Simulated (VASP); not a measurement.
# Zr2F (P6/mmm) in VASP: single point with PBE

Aim: the single point of Zr2F with PBE.

All numbers are computed with VASP 6.6.1; they aren't measurements. Logs are shortened: lines on timing, memory, paths and dates and some standing lists are left out, and cuts for length are marked.

### Step 1. The cell of the first run

Symmetry: P6/mmm, No. 191, hexagonal system. Conventional cell: a = 3.064 Å, b = 3.064 Å, c = 7.416 Å, α = 90.00°, β = 90.00°, γ = 120.00°. Zr (site symmetry 6mm) has 1 F at 2.11 Å within 2.8 Å. Within 2.8 Å of F (site symmetry 6/mmm) lie 2 Zr at 2.11 Å.

The cell was generated, and may not be a known phase.

### Step 2. Single point, PBE

The input, INCAR:

```
PREC = Accurate ; ENCUT = 600
EDIFF = 1E-6 ; ISMEAR = 0
SIGMA = 0.2 ; LREAL = F
LASPH = T ; NELM = 120
ALGO = Normal ; ISIF = 2
LWAVE = F ; LCHARG = T
GGA = PE ; LELF = T
LVHAR = T ; NBANDS = 22
GGA_COMPAT = F
```

The input, KPOINTS:

```
regular mesh
0
Gamma
  7 7 4
```

The input, POSCAR:

```
Zr2F
1.0
    3.0643718904      0.0000000000      0.0000000000
   -1.5321859452      2.6538239037      0.0000000000
    0.0000000000      0.0000000000      7.4163972868
Zr F
2 1
Direct
    0.0000000000      0.0000000000      0.7157158925
    0.0000000000      0.0000000000      0.2842841075
    0.0000000000      0.0000000000      0.0000000000
```

Potentials or basis: VASP PAW PBE potentials, release 64 (Zr_sv, F).

Command:

```
$ cat potpaw_PBE.64/Zr_sv/POTCAR potpaw_PBE.64/F/POTCAR > POTCAR
$ mpirun -np 1 vasp_std > vasp.out
```

OUTCAR:

```text
PREC = Accurate
   ENCUT = 600
   EDIFF = 1E-6
   ISMEAR = 0
   LREAL = F
   LASPH = T
   NELM = 120
   ISIF = 2
   GGA = PE

 ion  position               nearest neighbor table
   1  0.000  0.000  0.716-   3 2.11   2 3.20
   2  0.000  0.000  0.284-   3 2.11   1 3.20
   3  0.000  0.000  0.000-   1 2.11   2 2.11

  LATTYP: Found a hexagonal cell.
 ALAT       =     3.0643718904
 C/A-ratio  =     2.4202014481

  Lattice vectors:

 A1 = (   3.0643718904,   0.0000000000,   0.0000000000)
 A2 = (  -1.5321859452,   2.6538239037,   0.0000000000)
 A3 = (   0.0000000000,   0.0000000000,   7.4163972868)

Analysis of symmetry for initial positions (statically):
=====================================================================
 Subroutine PRICEL returns:
 Original cell was already a primitive cell.

 Routine SETGRP: Setting up the symmetry group for a
 hexagonal supercell.

 Subroutine GETGRP returns: Found 24 space group operations
 (whereof 24 operations were pure point group operations)
 out of a pool of 24 trial point group operations.

The static configuration has the point symmetry D_6h.

Analysis of symmetry for dynamics (positions and initial velocities):
=====================================================================
 Subroutine PRICEL returns:
 Original cell was already a primitive cell.

 Routine SETGRP: Setting up the symmetry group for a
 hexagonal supercell.

 Subroutine GETGRP returns: Found 24 space group operations
 (whereof 24 operations were pure point group operations)
 out of a pool of 24 trial point group operations.

The dynamic configuration has the point symmetry D_6h.

 Subroutine INISYM returns: Found 24 space group operations
 (whereof 24 operations are pure point group operations),
 and found     1 'primitive' translations

----------------------------------------------------------------------------------------

                                     Primitive cell

  volume of cell :      60.3124

  direct lattice vectors                    reciprocal lattice vectors
     3.064371890  0.000000000  0.000000000     0.326331149  0.188407377  0.000000000
    -1.532185945  2.653823904  0.000000000     0.000000000  0.376814753  0.000000000
[... 79 lines left out ...]
   ICHARG =      2    charge: 1-file 2-atom 10-const
   ISPIN  =      1    spin polarized calculation?
   LNONCOLLINEAR =      F non collinear calculations
   LSORBIT =      F    spin-orbit coupling
   LASPH  =      T    aspherical Exc in radial PAW
   ENCUT  =  600.0 eV  44.10 Ry    6.64 a.u.   6.12  6.12 14.81*2*pi/ulx,y,z
   NELM   =    120;   NELMIN=  2; NELMDL= -5     # of ELM steps
   EDIFF  = 0.1E-05   stopping-criterion for ELM
   LREAL  =      F    real-space projection
   EDIFFG = 0.1E-04   stopping-criterion for IOM
   NSW    =      0    number of steps for IOM
   IBRION =     -1    ionic relax: 0-MD 1-quasi-New 2-CG
   NFREE  =      0    steps in history (QN), initial steepest desc. (CG)
   ISIF   =      2    stress and relaxation
   ISYM   =      2    0-nonsym 1-usesym 2-fastsym
   POTIM  = 0.5000    time-step for ionic-motion
   TEBEG  =    0.0;   TEEND  =   0.0 temperature during run
   PSTRESS=    0.0 pullay stress
   NELECT =      31.0000    total number of electrons
   NUPDOWN=      -1.0000    fix difference up-down
   EMIN   =  10.00;   EMAX   =-10.00  energy-range for DOS
   EFERMI =   0.00;   METHOD = LEGACY
   ISMEAR =     0;   SIGMA  =   0.20  broadening in eV -4-tet -1-fermi 0-gaus
   EFERMI_NEDOS =   21; number of points for ismear=-14 and -15
   IALGO  =     38    algorithm
   IMIX   =      4    mixing-type and parameters
     AMIX     =   0.40;   BMIX     =  1.00
     AMIX_MAG =   1.60;   BMIX_MAG =  1.00
  volume/ion in A,a.u.               =      20.10       135.67
  Fermi-wavevector in a.u.,A,eV,Ry     =   1.311374  2.478137 23.397960  1.719702
  Thomas-Fermi vector in A             =   2.441840
   LORBIT       =      0    0 simple, 1 ext, 2 COOP (PROOUT), +10 PAW based schemes
   GGA     = PE    functional components
   LHFCALC =     F    Hartree Fock is set to
   AEXX    =    0.0000 exact exchange contribution
   IVDW    =     0    specifies the selected vdW correction
   LEPSILON=     F    determine dielectric tensor
   LRPA    =     F    only Hartree local field effects (RPA)
 non-spin polarized calculation
 Gauss-broadening in eV      SIGMA  =   0.20
  energy-cutoff  :      600.00
  volume of cell :       60.31
 maximum number of plane-waves:      2030
   NGX = 13   NGY = 13   NGZ = 29

 number of electron      31.0000000 magnetization

 Free energy of the ion-electron system (eV)
  ---------------------------------------------------
  ext. energy  EPLUGINS =         0.00000000
  ---------------------------------------------------
  free energy    TOTEN  =       -21.92384185 eV

  energy without entropy =      -21.85462937  energy(sigma->0) =      -21.88923561

 E-fermi :   7.6732     XC(G=0): -10.4058

 val. band max:        7.6692591211   @ k =   0.2857   0.2857   0.0000
 cond. band min:       7.6809171663   @ k =   0.2857   0.2857   0.5000
 fundamental gap:      0.0116580452
 Fermi energy:         7.6732493244

 k-point     1 :       0.0000    0.0000    0.0000
  band No.  band energies     occupation
      1     -41.7674      2.00000
      2     -41.7396      2.00000
      3     -20.8867      2.00000
      4     -19.9722      2.00000
      5     -19.1196      2.00000
      6     -19.1196      2.00000
[... 589 lines left out ...]
     21       9.6689      0.00000
     22      12.1834      0.00000

------------------------ aborting loop because EDIFF is reached ----------------------------------------

  FORCE on cell =-STRESS in cart. coord.  units (eV):
  Direction    XX          YY          ZZ          XY          YZ          ZX
  --------------------------------------------------------------------------------------
  -------------------------------------------------------------------------------------
  Total       -0.0524027     -0.0524027      0.2234166      0.0000000      0.0000000      0.0000000
  in kB       -1.3920587     -1.3920587      5.9349815      0.0000000      0.0000000      0.0000000
  external PRESSURE =       1.0502880 kB  Pullay stress =       0.0000000 kB

 VOLUME and BASIS-vectors are now :
 -----------------------------------------------------------------------------
  energy-cutoff  :      600.00
  volume of cell :       60.31
      direct lattice vectors                 reciprocal lattice vectors
     3.064371890  0.000000000  0.000000000     0.326331149  0.188407377  0.000000000
    -1.532185945  2.653823904  0.000000000     0.000000000  0.376814753  0.000000000
     0.000000000  0.000000000  7.416397287     0.000000000  0.000000000  0.134836358

 POSITION                                       TOTAL-FORCE (eV/Angst)
 -----------------------------------------------------------------------------------
      0.00000      0.00000      5.30803         0.000000     -0.000000     -0.013629
      0.00000      0.00000      2.10836        -0.000000      0.000000      0.013629
      0.00000      0.00000      0.00000        -0.000000      0.000000      0.000000
 -----------------------------------------------------------------------------------
    total drift:                                0.000000      0.000000     -0.000000

  FREE ENERGIE OF THE ION-ELECTRON SYSTEM (eV)
  ---------------------------------------------------
  free  energy   TOTEN  =       -21.9238418504 eV

  energy  without entropy=      -21.8546293731  energy(sigma->0) =      -21.88923561
```

It took 34 s on 1 thread of Intel Xeon 8481C, shared host; peak memory 0.19 GiB.

What came out:

```
Free energy            : -21.9238 eV
Pressure               : 0.1 GPa
Largest force          : 0.014 eV/Å
Band gap on the k mesh : zero (an odd number of electrons rules out a gap without spin polarisation)
```

Forces in eV/Å, atoms in the order of the input:
```
Zr   0.000  0.000 -0.014
Zr   0.000  0.000  0.014
F    0.000  0.000  0.000
```

Stress tensor (GPa, compression positive):
```
-0.14  0.00  0.00
 0.00 -0.14  0.00
 0.00  0.00  0.59
```
